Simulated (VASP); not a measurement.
Here is a VASP 6.6.1 calculation.

POSCAR

```
P
1.0
    4.7062315606     -4.1831107724      0.0041713751
    4.7062315606      4.1831107724      0.0041713751
   -0.0186471590      0.0000000000      5.8349494366
P
8
Direct
    0.8445541634      0.8445541634      0.2497776141
    0.1554458366      0.1554458366      0.7502223859
    0.7147119175      0.7147119175      0.5725434636
    0.2852880825      0.2852880825      0.4274565364
    0.5201056102      0.7754040928      0.2507555601
    0.2245959072      0.4798943898      0.7492444399
    0.4798943898      0.2245959072      0.7492444399
    0.7754040928      0.5201056102      0.2507555601
```

Contents of INCAR.step1:

```
SYSTEM = P
ALGO = Normal ; EDIFF = 1E-4
ENCUT = 520 ; GGA = PE
ISMEAR = 0 ; LASPH = .True.
LCHARG = .False. ; LREAL = .False.
LWAVE = .True. ; NBANDS = 30
NELM = 100 ; PREC = Accurate
SIGMA = 0.05
```

File INCAR.step2:

```
SYSTEM = P
ALGO = Normal ; EDIFF = 1E-7
ENCUT = 520 ; ISIF = 2
ISMEAR = 0 ; ISTART = 1
LASPH = .True. ; LCHARG = .False.
LMIXTAU = .True. ; LREAL = .False.
LWAVE = .False. ; METAGGA = R2SCAN
NBANDS = 30 ; NELM = 100
PREC = Accurate ; SIGMA = 0.05
```

File KPOINTS:

```
k-points
0
Gamma
  4 4 4
  0 0 0
```

Potentials or basis: VASP PAW PBE potentials, release 64 (P).

Run with:

```console
$ cat potpaw_PBE.64/P/POTCAR > POTCAR
$ cp INCAR.step1 INCAR
$ mpirun -np 1 vasp_std > vasp.out
$ cp INCAR.step2 INCAR
$ mpirun -np 1 vasp_std > vasp.out
```

**Question.** Predict the largest force.

**Answer.** 1.839 eV/Å.

**Question.** What does it give for the band gap on the k mesh?

**Answer.** 3.23 eV (least direct gap 3.46 eV).

**Question.** Predict the pressure.

**Answer.** -0.2 GPa.

Forces on the atoms (eV/Å):
```
P    0.783  0.000  0.591
P   -0.783  0.000 -0.591
P    0.001  0.000 -1.839
P   -0.001  0.000  1.839
P   -0.387  0.679  0.578
P    0.387  0.679 -0.578
P    0.387 -0.679 -0.578
P   -0.387 -0.679  0.578
```

Caveat: the cell differs from its parent crystal (strain -0.025 along x and y, +0.050 along z); the stress differs along the axes, from -5 to 2 GPa; the PAW data sets were made with another functional, which shifts forces and pressure a little. A k mesh can miss the band edges.

The r2SCAN single point behind this (8 atoms in its input) needed 7.5 min on one MPI rank of AMD EPYC 9R45 (Zen 5). The host was shared, so the time is rough.
